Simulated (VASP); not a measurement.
A run of VASP 6.6.1 is set up as follows.

INCAR

```
SYSTEM = Lu
PREC = Accurate
ENCUT = 600
EDIFF = 1E-6
ISMEAR = 1
SIGMA = 0.025
LREAL = .False.
LASPH = .True.
NELM = 120
ALGO = Normal
ISIF = 2
LWAVE = .False.
LCHARG = .True.
GGA = PE
LELF = .True.
LVHAR = .True.
NBANDS = 32
GGA_COMPAT = .False.
```

File KPOINTS:

```
Automatic mesh
0
Gamma
  12 12 6
  0 0 0
```

File POSCAR:

```
Lu
1.0
    3.5100005570      0.0000000000      0.0000000000
   -1.7550002785      3.0397496497      0.0000000000
    0.0000000000      0.0000000000      5.5633508829
Lu
2
Direct
    0.3333333333      0.6666666667      0.7500000000
    0.6666666667      0.3333333333      0.2500000000
```

Potentials or basis: VASP PAW PBE potentials, release 64 (Lu).

Command:

```console
$ cat potpaw_PBE.64/Lu/POTCAR > POTCAR
$ mpirun -np 1 vasp_std > vasp.out
```

Task: Predict the pressure.

Result: -0.7 GPa.

Task: What does it give for the band gap on the k mesh?

Result: Zero (bands 25 and 26 overlap by 1.74 eV).

Stress tensor (GPa, compression positive):
```
-0.32  0.00  0.00
 0.00 -0.32  0.00
 0.00  0.00 -1.40
```

Caveat: spin-orbit coupling is left out, which moves the levels of the heavy elements.

The PBE single point behind this (2 atoms in its input) took 3.2 min of wall time on one MPI rank of Intel Xeon (Emerald Rapids). The host was shared, so the time is rough.
